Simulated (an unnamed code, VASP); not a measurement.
# One calculation of Zn2SiN2, two programs

The input INCAR:

```
SYSTEM = Zn2SiN2
PREC = Accurate ; ENCUT = 600
EDIFF = 1E-7 ; ISMEAR = 0
SIGMA = 0.1 ; LREAL = .False.
LASPH = .True. ; NELM = 120
ALGO = Normal ; ISIF = 3
LWAVE = .False. ; LCHARG = .False.
GGA = PE ; IBRION = 2
NSW = 90 ; EDIFFG = -0.04
GGA_COMPAT = .False. ; NELMIN = 4
```

The input KPOINTS:

```
Automatic mesh
0
Gamma
  6 6 4
  0 0 0
```

POSCAR

```
Zn2SiN2
1.0
    4.1052108200      0.0000000000      0.0000000000
   -2.0526054100      3.5552168600      0.0000000000
    0.0000000000      0.0000000000      4.8041709500
Zn Si N
2 1 2
Direct
    0.3333333300      0.6666666700      0.5000000000
    0.6666666700      0.3333333300      0.5000000000
    0.0000000000      0.0000000000      0.5000000000
    0.3333333300      0.6666666700      0.0000000000
    0.6666666700      0.3333333300      0.0000000000
```

Input for the unnamed code:

```yaml
crystal:
  lattice:
    - [4.10521082, 0.0, 0.0]
    - [-2.05260541, 3.55521686, 0.0]
    - [0.0, 0.0, 4.80417095]
  atoms:
    - { symbol: Zn, position: [0.33333333, 0.66666667, 0.5] }
    - { symbol: Zn, position: [0.66666667, 0.33333333, 0.5] }
    - { symbol: Si, position: [0.0, 0.0, 0.5] }
    - { symbol: "N", position: [0.33333333, 0.66666667, 0.0] }
    - { symbol: "N", position: [0.66666667, 0.33333333, 0.0] }
basis:
  ecutwfc: 420
kpoints:
  mp_grid: { grid: [6, 6, 4] }
hamiltonian:
  xc: pbe
scf:
  occupations: { method: gaussian, width: 0.1 }
  lower_state_search: "off"
output:
  forces: true
  stress: true
  eigenvalues: true
relax:
  adjacent_minimum: "off"
  f_tol: 0.04
  max_steps: 70
  cell: { stress_tol: 0.4 }
```

Alike in both runs: task relaxation of cell and atoms; functional PBE; k mesh 6 × 6 × 4; occupations gaussian, width 0.1 eV; no spin polarisation.

|  | VASP | unnamed code |
| --- | --- | --- |
| version | VASP 6.6.1 | unnamed code |
| potentials or method | VASP PAW PBE potentials, release 64 (Zn, Si, N) | scalar-relativistic, plane waves, PAW |
| plane-wave cutoff (eV) | 600 | 420 |
| valence electrons in the cell | 38 | 38 |

|  | VASP | unnamed code | unnamed code less VASP |
| --- | --- | --- | --- |
| gap on the k mesh at the Fermi level, each at its own relaxed structure (eV) | none | none | - |
| relaxed volume (Å³/atom) | 15.41 | 15.57 | +0.164 |
| relaxed length of the cell vector where the two differ most in proportion (Å) | 4.971 | 5.013 | +0.0414 |

A gap of «none» marks a metal or a gap that the smearing closes.

How long it took:

|  | unnamed code | VASP |
| --- | --- | --- |
| wall time | 35 s | not given |
| run on | 1 thread | 1 core |
| processor | Arm Neoverse V2 | Intel Xeon 8259CL |
| launch command | `dft run input.yaml --threads 1 --pin off --max-ram 2560MiB --backend cpu --events-out ev --progress --plain --runs-dir out` | `mpirun -np 1 vasp_std > vasp.out` |

Each time is that of a single run on a shared host, so it is rough. The unnamed code's time covers its whole relaxation, of 14 steps. The unnamed code was a development build.
